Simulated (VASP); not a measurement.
**NaHO: single point with PBE**

Crystal: NaHO.

```
O Na H
1.0
     3.44960    0.00000    0.00000
     0.00000    3.44357    0.00000
    -2.06780    0.00000    5.73411
O Na H
2 2 2
Direct
  0.16400 0.25000 0.22700
  0.83600 0.75000 0.77300
  0.32000 0.25000 0.82900
  0.68000 0.75000 0.17100
  0.05400 0.25000 0.38600
  0.94600 0.75000 0.61400
```

```json
{
 "Program": "VASP 6.6.1",
 "Task": "single point",
 "Functional": "PBE",
 "Potentials or basis": "VASP PAW PBE potentials, release 64 (O, Na_pv, H)",
 "Cutoff": "520 eV",
 "k mesh": "6 × 5 × 3",
 "Occupations": "fermi-dirac, width 0.0295 eV",
 "Spin": "collinear spin, ferromagnetic start",
 "Starting moments": "[0.1667, 0.1667, 0.1667, 0.1667, 0.1667, 0.1667] μB",
 "Dipole correction": "no",
 "k mesh for the DOS": "9 × 8 × 5",
 "Charge": "1",
 "Occupations for the DOS": "tetrahedron",
 "Further INCAR settings": "ALGO = Normal; EDIFF = 1e-06; NELECT = 27.0"
}
```

| Item | Value |
| --- | --- |
| Net moment | 1.00 μB per cell |
| Site moments | O +0.41; Na -0.00; H -0.01 μB |
| Valence electrons inside the program's atomic spheres | O 4.83; Na 6.02; H 0.52 |

Levels at points of the mesh, in eV from the Fermi level:
Spin up:
```
           k point  band 12  band 13  band 14  band 15  band 16  band 17
(0.00, 0.00, 0.00)    -1.01    -0.73    -0.57     2.72     8.39     8.51
(0.00, 0.50, 0.00)    -1.87    -0.78    -0.78     5.47     5.47    10.14
```
Spin down:
```tsv
k point	band 9	band 10	band 11	band 12	band 13	band 14	band 15	band 16	band 17	band 18
(0.00, 0.00, 0.00)	-4.33	-3.13	-0.25	-0.01	0.25	0.36	2.85	8.54	8.62	9.99
(0.00, 0.50, 0.00)	-3.61	-3.61	-0.98	-0.98	0.02	0.02	5.66	5.66	10.27	10.27
```

Wall time 110 s on 1 thread of Intel(R) Xeon(R) 6975P-C (Granite Rapids), with other jobs on the host, peak memory 0.34 GiB.

Caveat: the k points lie up to 0.37 Å⁻¹ apart; the cell carries a net charge on a neutralising background, which shifts energy and pressure; the cell is charged against a uniform background, so pressure and absolute levels hang on convention.
